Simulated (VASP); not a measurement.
A run of VASP 6.6.1:

The input INCAR:

```
PREC = Accurate ; ENCUT = 600
EDIFF = 1E-6 ; ISMEAR = 1
SIGMA = 0.05 ; LREAL = False
LASPH = True ; NELM = 120
ALGO = Normal ; ISIF = 2
LWAVE = False ; LCHARG = False
GGA = PS ; NBANDS = 24
GGA_COMPAT = False
```

The input KPOINTS:

```
Automatic mesh
0
Gamma
  7 7 7
```

POSCAR

```
Os
1.0
    3.8211626945      0.0000000000      0.0000000000
    0.0000000000      3.8211626945      0.0000000000
    0.0000000000      0.0000000000      3.8211626945
Os
4
Direct
    0.0000000000      0.0000000000      0.0000000000
    0.0000000000      0.5000000000      0.5000000000
    0.5000000000      0.0000000000      0.5000000000
    0.5000000000      0.5000000000      0.0000000000
```

Potentials or basis: VASP PAW PBE potentials, release 64 (Os).

Launch:

```console
$ cat potpaw_PBE.64/Os/POTCAR > POTCAR
$ mpirun -np 1 vasp_std > vasp.out
```

Hardware: 1 thread of Intel(R) Xeon(R) Processor (Emerald Rapids) (shared host).

Question: How long does it take, and how much memory?

Answer: Run time: 13 s on 1 thread of Intel(R) Xeon(R) Processor (Emerald Rapids) (shared host), peak memory 0.18 GiB. Counts: scf iterations 12, k points 20.
